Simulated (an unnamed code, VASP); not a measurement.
**Pb in VASP and in the unnamed code**

Contents of INCAR:

```
PREC     = Accurate       # precision mode
ENCUT    = 520            # plane-wave cutoff, eV
EDIFF    = 1E-6           # SCF threshold, eV
ISMEAR   = -1             # smearing method
SIGMA    = 0.03           # smearing width, eV
LREAL    = False          # projectors in reciprocal space
LASPH    = True           # aspherical terms in the spheres
NELM     = 100            # most SCF steps
ALGO     = Normal         # electronic algorithm
ISIF     = 2              # what is computed and relaxed
LWAVE    = False          # write WAVECAR
LCHARG   = False          # write CHGCAR
GGA      = CA             # functional
NBANDS   = 13             # bands
```

File KPOINTS:

```
Automatic mesh
0
Gamma
  11 11 11
```

The input POSCAR:

```
Pb
1.0
    0.0000000000      2.4375492138      2.4375492138
    2.4375492138      0.0000000000      2.4375492138
    2.4375492138      2.4375492138      0.0000000000
Pb
1
Direct
    0.0000000000      0.0000000000      0.0000000000
```

Input for the unnamed code:

```yaml
crystal:
  lattice:
    - [0.0, 2.4375492138, 2.4375492138]
    - [2.4375492138, 0.0, 2.4375492138]
    - [2.4375492138, 2.4375492138, 0.0]
  atoms:
    - { symbol: Pb, position: [0.0, 0.0, 0.0] }
hamiltonian:
  xc: lda
  pseudopotentials:
    kind: paw
    paw:
      Pb: "pseudopotentials/Pb.paw"
basis:
  ecutwfc: 420
  fft_grid_basis: typed
kpoints:
  mp_grid: { grid: [11, 11, 11], shift: [0, 0, 0] }
magnetization:
  spin_polarized: false
scf:
  occupations: { method: fermi_dirac, width: 0.03 }
  lower_state_search: "off"
output:
  stress: true
```

Alike in both runs: task single point; functional LDA; k mesh 11 × 11 × 11; occupations fermi-dirac, width 0.03 eV; no spin polarisation.

```csv
,VASP,unnamed code
version,VASP 6.6.1,unnamed code
potentials or method,"VASP PAW LDA potentials, release 64 (Pb_d), cutoff 520 eV","plane waves (420 eV) with PAW, scalar-relativistic"
valence electrons in the cell,14,14
```

```tsv
	VASP	unnamed code	unnamed code less VASP
pressure (GPa)	0.0	0.0	-0.03
```

LDA's correlation is that of Perdew and Zunger in VASP and of Perdew and Wang (1992) in the unnamed code.

Spin-orbit coupling is off throughout.

How long it took:

- unnamed code: 1 s of wall time on 2 threads of an Arm Neoverse N1, started by `dft run input.yaml --threads 2 --pin off --max-ram 5120MiB --backend cpu --events-out ev --progress --plain --runs-dir out`.

Each time is that of a single run on a host shared with other jobs, which can slow it. A run may also have computed things that aren't shown. The unnamed code was a development build. These times show the scale of the cost.
